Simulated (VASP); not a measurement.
A run of VASP 6.6.1:

The input INCAR:

```
SYSTEM = HfS2
PREC     = Accurate       ! precision mode
ENCUT    = 500            ! plane-wave cutoff, eV
EDIFF    = 1E-6           ! SCF threshold, eV
ISMEAR   = 0              ! smearing method
SIGMA    = 0.05           ! smearing width, eV
LREAL    = .False.        ! projectors in reciprocal space
LASPH    = .True.         ! aspherical terms in the spheres
NELM     = 120            ! most SCF steps
ALGO     = Normal         ! electronic algorithm
ISIF     = 2              ! what is computed and relaxed
LWAVE    = .False.        ! write WAVECAR
LCHARG   = .False.        ! write CHGCAR
GGA      = PE             ! functional
NBANDS   = 18             ! bands
GGA_COMPAT= .False.
```

File KPOINTS:

```
Automatic mesh
0
Gamma
  9 9 4
  0 0 0
```

Contents of POSCAR:

```
HfS2
1.0
    3.6035966873      0.0000000000      0.0000000000
   -1.8017983437      3.1208062762      0.0000000000
    0.0000000000      0.0000000000      6.8420286659
Hf S
1 2
Direct
    0.0000000000      0.0000000000      0.0000000000
    0.6666666667      0.3333333333      0.7886160202
    0.3333333333      0.6666666667      0.2113839798
```

Potentials or basis: VASP PAW PBE potentials, release 64 (Hf_pv, S).

Launch:

```bash
$ cat potpaw_PBE.64/Hf_pv/POTCAR potpaw_PBE.64/S/POTCAR > POTCAR
$ mpirun -np 1 vasp_std > vasp.out
```

Hardware: 1 thread of Intel(R) Xeon(R) 6975P-C (Granite Rapids), on a shared host.

Problem. Estimate the wall time of this run.

Solution. Run time: 22 s on 1 thread of Intel(R) Xeon(R) 6975P-C (Granite Rapids), with other jobs on the host, peak memory 0.21 GiB. Counts: scf iterations 14, k points 43.
